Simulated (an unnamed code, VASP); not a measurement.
Two plane-wave programs on SiCCl2

```
C Si Cl
1.0
     3.24965    0.00000    0.00000
    -1.62482    2.81428    0.00000
     0.00000    0.00000   32.00000
C Si Cl
1 1 2
Cartesian
  0.0000 1.8762 16.2387
  1.6248 0.9381 15.6913
  0.0000 1.8762 18.0697
  1.6248 0.9381 13.6502
```

Alike in both runs: functional PBE; dispersion D3(BJ); k mesh 9 × 9 × 1; occupations gaussian, width 0.02 eV; no spin polarisation.

The unnamed code relaxed the structure, and its values are those at the end. VASP's run is a single point on that final structure, the one shown.

```csv
,VASP,unnamed code
version,VASP 6.6.1,unnamed code
potentials or method,"VASP PAW PBE potentials, release 64 (C, Si, Cl)","scalar-relativistic, plane waves, PAW"
plane-wave cutoff (eV),520,420
valence electrons in the cell,22,22
```

```csv
,VASP,unnamed code,unnamed code less VASP
gap on the k mesh at the Fermi level (eV),2.26,2.24,-0.021
least direct gap on the mesh (eV),2.26,2.24,-0.021
rms of the force components (eV/Å),0.040,0.002,-0.0386
```
